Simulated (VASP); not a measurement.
The system is CaSe.

```
CELL_PARAMETERS angstrom
4.14981 0.00000 0.00000
-2.07490 3.59384 0.00000
0.00000 0.00000 7.19907
ATOMIC_POSITIONS crystal
Ca 0.00000 0.00000 0.00000
Ca 0.00000 0.00000 0.50000
Se 0.33333 0.66667 0.25000
Se 0.66667 0.33333 0.75000
```

- Program: VASP 6.6.1
- Task: relaxation of cell and atoms
- Functional: PBEsol
- Potentials or basis: VASP PAW PBE potentials, release 64 (Ca_sv, Se)
- Cutoff: 600 eV
- k mesh: 6 × 6 × 4
- Occupations: fermi-dirac, width 0.02 eV
- Spin: no spin polarisation

At the start: pressure -1.9 GPa; volume 26.84 Å³/atom.

How do energy, volume and symmetry change on relaxing?

Over 7 steps the energy falls by 6.8 meV/atom and the volume is 25.76 Å³/atom (-4.0 %); space group P6_3/mmc (No. 194, to 0.1 Å) before and after.

Step by step:
| step | energy change (eV) | largest force (eV/Å) | pressure (GPa) | volume (Å³) |
| --- | --- | --- | --- | --- |
| 1 | 0.0000 | 0.0000 | -1.95 | 107.37 |
| 2 | -0.0265 | 0.0000 | 0.34 | 102.38 |
| 3 | -0.0272 | 0.0000 | -0.01 | 103.04 |
| 4 | -0.0272 | 0.0000 | 0.04 | 102.96 |
| 5 | -0.0273 | 0.0000 | 0.05 | 102.94 |
| 6 | -0.0273 | 0.0000 | 0.05 | 102.93 |
| 7 | -0.0273 | 0.0000 | -0.02 | 103.05 |

Final structure:
```xyz
4
Lattice="4.0896 0.0000 0.0000 -2.0448 3.5417 0.0000 0.0000 0.0000 7.1143" Properties=species:S:1:pos:R:3 pbc="T T T"
Ca   -2.0448    3.5417    0.0000
Ca   -2.0448    3.5417    3.5571
Se    0.0000    2.3612    1.7786
Se    2.0448    1.1806    5.3357
```

Caveat: the PAW data sets were made with another functional, which shifts forces and pressure a little.

The PBEsol cell relaxation behind this (4 atoms in its input) took 6.3 min on one MPI rank of Intel Xeon 8259CL. Command: `mpirun -np 1 vasp_std > vasp.out`. The host was shared, so the time is rough.
